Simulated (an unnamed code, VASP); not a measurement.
**CoSi in VASP and in the unnamed code**

```
Co Si
1.0
     4.38609    0.00000    0.00000
     0.00000    4.38609    0.00000
     0.00000    0.00000    4.38609
Co Si
4 4
Cartesian
  0.6408 0.6408 0.6408
  1.5522 3.7453 2.8339
  2.8339 1.5522 3.7453
  3.7453 2.8339 1.5522
  3.6998 3.6998 3.6998
  2.8793 0.6863 1.5068
  1.5068 2.8793 0.6863
  0.6863 1.5068 2.8793
```

Alike in both runs: functional PBE; k mesh 8 × 8 × 8; occupations gaussian, width 0.1 eV; no spin polarisation.

The unnamed code relaxed the structure, and its values are those at the end. VASP's run is a single point on that final structure, the one shown.

|  | VASP | unnamed code |
| --- | --- | --- |
| version | VASP 6.6.1 | unnamed code |
| potentials or method | VASP PAW PBE potentials, release 64 (Co, Si) | scalar-relativistic, plane waves, PAW |
| plane-wave cutoff (eV) | 520 | 420 |
| valence electrons in the cell | 52 | 84 |

```csv
,VASP,unnamed code,unnamed code less VASP
gap on the k mesh at the Fermi level (eV),none,none,-
pressure (GPa),7.1,7.1,+0.09
```

A gap of «none» marks a metal or a gap that the smearing closes. VASP's potentials hold 52 valence electrons a cell and the unnamed code's 84, so a difference there can come from the potentials and not from the codes. The unnamed code's warnings: stress scf threshold loose.

How long it took:

- unnamed code: 40 s of wall time on 2 threads of an Intel Xeon Platinum 8259CL (Skylake/Cascade Lake), started by `dft run input.yaml --threads 2 --pin off --max-ram 5120MiB --backend cpu --events-out ev --progress --plain --runs-dir out`.

Each time is that of a single run on a shared host, so it is rough. The unnamed code's time covers its whole relaxation, of 3 steps. The unnamed code was a development build. These times show the scale of the cost.
